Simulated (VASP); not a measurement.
# TePb in VASP: a series of runs

The runs below take TePb through single point, with PBE.

Everything below comes from runs of VASP 6.6.1. Logs are shortened: lines on timing, memory, paths and dates and some standing lists are left out, and cuts for length are marked.

### Step 1. The cell of the first run

The structure is cubic, space group Fm-3m (No. 225). Conventional cell: a = 6.570 Å, b = 6.570 Å, c = 6.570 Å, α = 90.00°, β = 90.00°, γ = 90.00°. Within 4.3 Å of Pb (site symmetry m-3m) lie 6 Te at 3.28 Å. Within 4.3 Å of Te (site symmetry m-3m) lie 6 Pb at 3.28 Å.

### Step 2. Single point, PBE

Contents of INCAR:

```
SYSTEM = TePb
ALGO = Normal
EDIFF = 1E-6
ENCUT = 500
GGA = PE
GGA_COMPAT = .False.
ISIF = 2
ISMEAR = 0
LASPH = .True.
LCHARG = .False.
LREAL = .False.
LWAVE = .False.
NBANDS = 28
NELM = 120
PREC = Accurate
SIGMA = 0.1
```

Contents of KPOINTS:

```
k-points
0
Gamma
  4 4 4
  0 0 0
```

Contents of POSCAR:

```
TePb
1.0
    4.6456710303      0.0000000000      0.0000000000
    0.0000000000      4.6456710303      0.0000000000
    0.0000000000      0.0000000000      6.5699709787
Pb Te
2 2
Direct
    0.0000000000      0.0000000000      0.0000000000
    0.5000000000      0.5000000000      0.5000000000
    0.5000000000      0.5000000000      0.0000000000
    0.0000000000      0.0000000000      0.5000000000
```

Potentials or basis: VASP PAW PBE potentials, release 64 (Pb_d, Te).

On the command line:

```bash
$ cat potpaw_PBE.64/Pb_d/POTCAR potpaw_PBE.64/Te/POTCAR > POTCAR
$ mpirun -np 1 vasp_std > vasp.out
```

OUTCAR:

```text
SYSTEM = TePb
   EDIFF = 1E-6
   ENCUT = 500
   GGA = PE
   ISIF = 2
   ISMEAR = 0
   LASPH = .True.
   LREAL = .False.
   NELM = 120
   PREC = Accurate

 ion  position               nearest neighbor table
   1  0.000  0.000  0.000-   3 3.28   3 3.28   3 3.28   3 3.28   4 3.28   4 3.28
   2  0.500  0.500  0.500-   4 3.28   4 3.28   4 3.28   4 3.28   3 3.28   3 3.28
   3  0.500  0.500  0.000-   1 3.28   1 3.28   1 3.28   1 3.28   2 3.28   2 3.28
   4  0.000  0.000  0.500-   2 3.28   2 3.28   2 3.28   2 3.28   1 3.28   1 3.28

  LATTYP: Found a simple tetragonal cell.
 ALAT       =     4.6456710303
 C/A-ratio  =     1.4142135627

  Lattice vectors:

 A1 = (   4.6456710303,   0.0000000000,   0.0000000000)
 A2 = (   0.0000000000,   4.6456710303,   0.0000000000)
 A3 = (   0.0000000000,   0.0000000000,   6.5699709787)

Analysis of symmetry for initial positions (statically):
=====================================================================
 Subroutine PRICEL returns following result:

  LATTYP: Found a face centered cubic cell.
 ALAT       =     6.5699709780

  Lattice vectors:

 A1 = (  -2.3228355151,  -2.3228355151,  -3.2849854894)
 A2 = (   2.3228355152,  -2.3228355152,  -3.2849854893)
 A3 = (   0.0000000000,  -4.6456710303,  -0.0000000000)

   2 primitive cells build up your supercell.

 Routine SETGRP: Setting up the symmetry group for a
 simple tetragonal supercell.

 Subroutine GETGRP returns: Found 16 space group operations
 (whereof 16 operations were pure point group operations)
 out of a pool of 16 trial point group operations.

The static configuration has the point symmetry D_4h.

Analysis of symmetry for dynamics (positions and initial velocities):
=====================================================================
 Subroutine PRICEL returns following result:

  LATTYP: Found a face centered cubic cell.
 ALAT       =     6.5699709780

  Lattice vectors:

 A1 = (  -2.3228355151,  -2.3228355151,  -3.2849854894)
 A2 = (   2.3228355152,  -2.3228355152,  -3.2849854893)
 A3 = (   0.0000000000,  -4.6456710303,  -0.0000000000)

   2 primitive cells build up your supercell.

 Routine SETGRP: Setting up the symmetry group for a
 simple tetragonal supercell.

 Subroutine GETGRP returns: Found 16 space group operations
 (whereof 16 operations were pure point group operations)
 out of a pool of 16 trial point group operations.

The dynamic configuration has the point symmetry D_4h.

 Subroutine INISYM returns: Found 16 space group operations
 (whereof 16 operations are pure point group operations),
 and found     2 'primitive' translations

----------------------------------------------------------------------------------------

                                     Primitive cell

  volume of cell :      70.8974

  direct lattice vectors                    reciprocal lattice vectors
    -2.322835515 -2.322835515 -3.284985489    -0.215254157  0.000000000 -0.152207674
     2.322835515 -2.322835515 -3.284985489     0.215254157  0.000000000 -0.152207674
     0.000000000 -4.645671030 -0.000000000    -0.000000000 -0.215254157  0.152207674

  length of vectors
     4.645671031  4.645671031  4.645671030     0.263631424  0.263631424  0.263631424

  position of ions in fractional coordinates (direct lattice)
     0.000000000  0.000000000  0.000000000
     0.500000000  0.500000000  0.500000000

  ion indices of the primitive-cell ions
   primitive index   ion index
                 1           1
                 2           4

----------------------------------------------------------------------------------------

 KPOINTS: k-points

Automatic generation of k-mesh.
 Grid dimensions read from file:
 generate k-points for:    4    4    4

 Generating k-lattice:

  Cartesian coordinates                     Fractional coordinates (reciprocal lattice)
     0.053813539  0.000000000  0.000000000     0.250000000  0.000000000  0.000000000
     0.000000000  0.053813539  0.000000000     0.000000000  0.250000000  0.000000000
     0.000000000  0.000000000  0.038051918     0.000000000  0.000000000  0.250000000

  Length of vectors
     0.053813539  0.053813539  0.038051918

  Shift w.r.t. Gamma in fractional coordinates (k-lattice)
     0.000000000  0.000000000  0.000000000

 Subroutine IBZKPT returns following result:
 ===========================================

 Found     18 irreducible k-points:

 Following reciprocal coordinates:
            Coordinates               Weight
  0.000000  0.000000  0.000000      1.000000
  0.250000  0.000000  0.000000      4.000000
  0.500000  0.000000  0.000000      2.000000
  0.250000  0.250000  0.000000      4.000000
  0.500000  0.250000  0.000000      4.000000
  0.500000  0.500000  0.000000      1.000000
[... 10 lines left out ...]
  0.500000  0.250000  0.500000      4.000000
  0.500000  0.500000  0.500000      1.000000
   k-points           NKPTS =     18   k-points in BZ     NKDIM =     18   number of bands    NBANDS=     28
   number of dos      NEDOS =    301   number of ions     NIONS =      4
   total plane-waves  NPLWV =  62208
   dimension x,y,z NGX =    36 NGY =   36 NGZ =   48
   dimension x,y,z NGXF=    72 NGYF=   72 NGZF=   96
   ions per type =               2   2
   NGX,Y,Z   is equivalent  to a cutoff of  12.88, 12.88, 12.15 a.u.
   NGXF,Y,Z  is equivalent  to a cutoff of  25.77, 25.77, 24.29 a.u.
 SYSTEM =  TePb
   PREC   = accura    normal or accurate (medium, high low for compatibility)
   ISTART =      0    job   : 0-new  1-cont  2-samecut
   ICHARG =      2    charge: 1-file 2-atom 10-const
   ISPIN  =      1    spin polarized calculation?
   LNONCOLLINEAR =      F non collinear calculations
   LSORBIT =      F    spin-orbit coupling
   LASPH  =      T    aspherical Exc in radial PAW
   ENCUT  =  500.0 eV  36.75 Ry    6.06 a.u.   8.47  8.47 11.98*2*pi/ulx,y,z
   NELM   =    120;   NELMIN=  2; NELMDL= -5     # of ELM steps
   EDIFF  = 0.1E-05   stopping-criterion for ELM
   LREAL  =      F    real-space projection
   EDIFFG = 0.1E-04   stopping-criterion for IOM
   NSW    =      0    number of steps for IOM
   IBRION =     -1    ionic relax: 0-MD 1-quasi-New 2-CG
   NFREE  =      0    steps in history (QN), initial steepest desc. (CG)
   ISIF   =      2    stress and relaxation
   ISYM   =      2    0-nonsym 1-usesym 2-fastsym
   POTIM  = 0.5000    time-step for ionic-motion
   TEBEG  =    0.0;   TEEND  =   0.0 temperature during run
   PSTRESS=    0.0 pullay stress
   NELECT =      40.0000    total number of electrons
   NUPDOWN=      -1.0000    fix difference up-down
   EMIN   =  10.00;   EMAX   =-10.00  energy-range for DOS
   EFERMI =   0.00;   METHOD = LEGACY
   ISMEAR =     0;   SIGMA  =   0.10  broadening in eV -4-tet -1-fermi 0-gaus
   EFERMI_NEDOS =   21; number of points for ismear=-14 and -15
   IALGO  =     38    algorithm
   IMIX   =      4    mixing-type and parameters
     AMIX     =   0.40;   BMIX     =  1.00
     AMIX_MAG =   1.60;   BMIX_MAG =  1.00
  volume/ion in A,a.u.               =      35.45       239.22
  Fermi-wavevector in a.u.,A,eV,Ry     =   1.073680  2.028960 15.684632  1.152788
  Thomas-Fermi vector in A             =   2.209486
   LORBIT       =      0    0 simple, 1 ext, 2 COOP (PROOUT), +10 PAW based schemes
   GGA     = PE    functional components
   LHFCALC =     F    Hartree Fock is set to
   AEXX    =    0.0000 exact exchange contribution
   IVDW    =     0    specifies the selected vdW correction
   LEPSILON=     F    determine dielectric tensor
   LRPA    =     F    only Hartree local field effects (RPA)
 non-spin polarized calculation
 Gauss-broadening in eV      SIGMA  =   0.10
  energy-cutoff  :      500.00
  volume of cell :      141.79
 maximum number of plane-waves:      3648
 NGX is ok and might be reduce to    36

 number of electron      39.9999988 magnetization

 Free energy of the ion-electron system (eV)
  ---------------------------------------------------
  ext. energy  EPLUGINS =         0.00000000
  ---------------------------------------------------
  free energy    TOTEN  =       -15.03154634 eV

  energy without entropy =      -15.03154634  energy(sigma->0) =      -15.03154634

 E-fermi :   5.4046     XC(G=0):  -9.0801

 val. band max:        4.9893359779   @ k =   0.5000   0.0000   0.5000
 cond. band min:       5.8215364026   @ k =   0.5000   0.0000   0.5000
 fundamental gap:      0.8322004247
 Fermi energy:         5.4045872142

 k-point     1 :       0.0000    0.0000    0.0000
  band No.  band energies     occupation
      1     -11.7035      2.00000
      2     -11.6578      2.00000
      3     -11.6564      2.00000
      4     -11.6559      2.00000
      5     -11.6506      2.00000
      6     -11.6506      2.00000
[... 20 lines left out ...]
     27      10.9048      0.00000
     28      10.9060      0.00000

 k-point     2 :       0.2500    0.0000    0.0000
  band No.  band energies     occupation
      1     -11.6914      2.00000
      2     -11.6609      2.00000
      3     -11.6589      2.00000
      4     -11.6545      2.00000
      5     -11.6505      2.00000
      6     -11.6500      2.00000
[... 20 lines left out ...]
     27      10.7389      0.00000
     28      10.7607      0.00000

 k-point     3 :       0.5000    0.0000    0.0000
  band No.  band energies     occupation
      1     -11.6710      2.00000
      2     -11.6710      2.00000
      3     -11.6639      2.00000
      4     -11.6639      2.00000
      5     -11.6451      2.00000
      6     -11.6451      2.00000
[... 20 lines left out ...]
     27      11.8406      0.00000
     28      11.8406      0.00000

 k-point     4 :       0.2500    0.2500    0.0000
  band No.  band energies     occupation
      1     -11.6894      2.00000
      2     -11.6756      2.00000
      3     -11.6569      2.00000
      4     -11.6545      2.00000
      5     -11.6518      2.00000
      6     -11.6444      2.00000
[... 392 lines left out ...]
     27      11.8404      0.00000
     28      11.8404      0.00000

 k-point    17 :       0.5000    0.2500    0.5000
  band No.  band energies     occupation
      1     -11.6779      2.00000
      2     -11.6779      2.00000
      3     -11.6623      2.00000
      4     -11.6623      2.00000
      5     -11.6452      2.00000
      6     -11.6452      2.00000
[... 20 lines left out ...]
     27      11.8794      0.00000
     28      11.8794      0.00000

 k-point    18 :       0.5000    0.5000    0.5000
  band No.  band energies     occupation
      1     -11.6890      2.00000
      2     -11.6890      2.00000
      3     -11.6573      2.00000
      4     -11.6573      2.00000
      5     -11.6444      2.00000
      6     -11.6444      2.00000
[... 20 lines left out ...]
     27      11.7396      0.00000
     28      11.7396      0.00000

------------------------ aborting loop because EDIFF is reached ----------------------------------------

  FORCE on cell =-STRESS in cart. coord.  units (eV):
  Direction    XX          YY          ZZ          XY          YZ          ZX
  --------------------------------------------------------------------------------------
  -------------------------------------------------------------------------------------
  Total       -0.0324913     -0.0324913     -0.0706970      0.0000000     -0.0000000      0.0000000
  in kB       -0.3671283     -0.3671283     -0.7988243      0.0000000     -0.0000000      0.0000000
  external PRESSURE =      -0.5110270 kB  Pullay stress =       0.0000000 kB

 VOLUME and BASIS-vectors are now :
 -----------------------------------------------------------------------------
  energy-cutoff  :      500.00
  volume of cell :      141.79
      direct lattice vectors                 reciprocal lattice vectors
     4.645671030  0.000000000  0.000000000     0.215254157  0.000000000  0.000000000
     0.000000000  4.645671030  0.000000000     0.000000000  0.215254157  0.000000000
     0.000000000  0.000000000  6.569970979     0.000000000  0.000000000  0.152207674

 POSITION                                       TOTAL-FORCE (eV/Angst)
 -----------------------------------------------------------------------------------
      0.00000      0.00000      0.00000         0.000000      0.000000     -0.000000
      2.32284      2.32284      3.28499        -0.000000     -0.000000      0.000000
      2.32284      2.32284      0.00000         0.000000      0.000000     -0.000000
      0.00000      0.00000      3.28499         0.000000     -0.000000     -0.000000
 -----------------------------------------------------------------------------------
    total drift:                                0.000000      0.000000      0.000000

  FREE ENERGIE OF THE ION-ELECTRON SYSTEM (eV)
  ---------------------------------------------------
  free  energy   TOTEN  =       -15.0315463410 eV

  energy  without entropy=      -15.0315463408  energy(sigma->0) =      -15.03154634
```

Wall time 48 s (1 thread of Intel Xeon 8481C, shared host); peak memory 0.26 GiB.

What came out:

| Quantity | Value |
| --- | --- |
| Free energy | -15.0315 eV |
| Pressure | -0.1 GPa |
| Band gap on the k mesh | 0.83 eV |

Levels at points of the mesh, in eV from the valence-band top:
```tsv
k point	band 18	band 19	band 20	band 21	band 22	band 23
(0.00, 0.00, 0.00)	-1.15	-1.15	-1.15	3.51	4.03	4.03
(0.50, 0.00, 0.00)	-0.90	-0.53	-0.53	1.69	1.69	1.85
(0.50, 0.50, 0.00)	-2.51	-2.51	-2.51	3.51	3.51	5.30
(0.00, 0.00, 0.50)	-1.91	-1.23	-1.23	2.55	2.55	4.25
(0.50, 0.00, 0.50)	-0.73	0.00	0.00	0.83	0.83	1.40
(0.50, 0.50, 0.50)	-3.44	-0.27	-0.27	1.73	1.73	5.20
```

Caveat: spin-orbit coupling is left out, which moves the levels of the heavy elements.

### Step 3. Single point, PBE

This run uses another cell than the first one, of 35.52 Å³/atom.

Contents of INCAR:

```
SYSTEM = TePb
ALGO     = Normal         ! electronic algorithm
EDIFF    = 1E-6           ! SCF threshold, eV
ENCUT    = 500            ! plane-wave cutoff, eV
GGA      = PE             ! functional
GGA_COMPAT= .False.      
ISIF     = 2              ! what is computed and relaxed
ISMEAR   = 0              ! smearing method
LASPH    = .True.         ! aspherical terms in the spheres
LCHARG   = .False.        ! write CHGCAR
LREAL    = .False.        ! projectors in reciprocal space
LWAVE    = .False.        ! write WAVECAR
NBANDS   = 28             ! bands
NELM     = 120            ! most SCF steps
PREC     = Accurate       ! precision mode
SIGMA    = 0.02           ! smearing width, eV
```

Contents of KPOINTS:

```
k-points
0
Gamma
  6 6 4
  0 0 0
```

POSCAR: that of step 2 with these lines changed.

```diff
@@ -4,3 +4,3 @@
     0.0000000000      4.6456710303      0.0000000000
-    0.0000000000      0.0000000000      6.5699709787
+    0.0000000000      0.0000000000      6.5834751953
 Pb Te
```

Potentials or basis: VASP PAW PBE potentials, release 64 (Pb_d, Te).

On the command line:

```bash
$ cat potpaw_PBE.64/Pb_d/POTCAR potpaw_PBE.64/Te/POTCAR > POTCAR
$ mpirun -np 1 vasp_std > vasp.out
```

Run time: 80 s. Hardware: 1 thread of Intel Xeon 8481C, shared host; peak memory 0.29 GiB.

It converged, with:

* Free energy: -15.0418 eV
* Pressure: -0.2 GPa
* Band gap on the k mesh: 0.84 eV

Stress tensor (GPa, compression positive):
```
-0.21  0.00  0.00
 0.00 -0.21  0.00
 0.00  0.00 -0.13
```

Levels at points of the mesh, in eV from the valence-band top:
```
           k point  band 18  band 19  band 20  band 21  band 22  band 23
(0.00, 0.00, 0.00)    -1.15    -1.15    -1.13     3.52     3.99     4.04
(0.50, 0.00, 0.00)    -0.89    -0.52    -0.52     1.69     1.69     1.86
(0.50, 0.50, 0.00)    -2.51    -2.49    -2.49     3.52     3.52     5.27
(0.00, 0.00, 0.50)    -1.90    -1.23    -1.23     2.54     2.54     4.27
(0.50, 0.00, 0.50)    -0.72     0.00     0.00     0.84     0.84     1.40
(0.50, 0.50, 0.50)    -3.43    -0.28    -0.28     1.72     1.72     5.21
```

Caveat: spin-orbit coupling is left out, which moves the levels of the heavy elements. A k mesh can miss the band edges.

### Step 4. Single point, PBE

Contents of INCAR:

```
SYSTEM = TePb
PREC = Accurate ; ENCUT = 500
EDIFF = 1E-6 ; ISMEAR = 0
SIGMA = 0.02 ; LREAL = .False.
LASPH = .True. ; NELM = 120
ALGO = Normal ; ISIF = 2
LWAVE = .False. ; LCHARG = .True.
GGA = PE ; LELF = .True.
LVHAR = .True. ; NBANDS = 28
GGA_COMPAT = .False.
```

Contents of KPOINTS:

```
regular mesh
0
Gamma
  6 6 4
  0 0 0
```

POSCAR: that of step 3 with these lines changed.

```diff
@@ -4,3 +4,3 @@
     0.0000000000      4.6456710303      0.0000000000
-    0.0000000000      0.0000000000      6.5834751953
+    0.0000000000      0.0000000000      6.5699709787
 Pb Te
```

On the command line:

```bash
$ cat potpaw_PBE.64/Pb_d/POTCAR potpaw_PBE.64/Te/POTCAR > POTCAR
$ mpirun -np 1 vasp_std > vasp.out
```

It took 79 s on 1 thread of Intel Xeon 8481C, shared host; peak memory 0.29 GiB.

It converged, with:

| Property | Result |
| --- | --- |
| Free energy | -15.0416 eV |
| Pressure | -0.1 GPa |
| Band gap on the k mesh | 0.83 eV |

Levels at points of the mesh, in eV from the valence-band top:
```tsv
k point	band 18	band 19	band 20	band 21	band 22	band 23
(0.00, 0.00, 0.00)	-1.16	-1.15	-1.15	3.51	4.03	4.03
(0.50, 0.00, 0.00)	-0.90	-0.53	-0.53	1.69	1.69	1.86
(0.50, 0.50, 0.00)	-2.51	-2.51	-2.51	3.51	3.51	5.30
(0.00, 0.00, 0.50)	-1.91	-1.23	-1.23	2.55	2.55	4.26
(0.50, 0.00, 0.50)	-0.73	0.00	0.00	0.83	0.83	1.40
(0.50, 0.50, 0.50)	-3.43	-0.28	-0.28	1.73	1.73	5.20
```

Caveat: spin-orbit coupling is left out, which moves the levels of the heavy elements.

### Step 5. Overview

```tsv
cell	k mesh	smearing	gap on the mesh (eV)	pressure (GPa)
a = 4.646, b = 4.646, c = 6.570 Å, 4 atoms	4 × 4 × 4	gaussian 0.1 eV	0.83	-0.1
a = 4.646, b = 4.646, c = 6.583 Å, 4 atoms	6 × 6 × 4	gaussian 0.02 eV	0.84	-0.2
a = 4.646, b = 4.646, c = 6.570 Å, 4 atoms	6 × 6 × 4	gaussian 0.02 eV	0.83	-0.1
```

Alike in all rows: task single point; level PBE; potentials or basis VASP PAW PBE potentials, release 64 (Pb_d, Te); no spin polarisation; cutoff (eV) 500.

Caveats: spin-orbit coupling is left out, which moves the levels of the heavy elements.

Absolute energies hang on the potentials; compare differences alone.
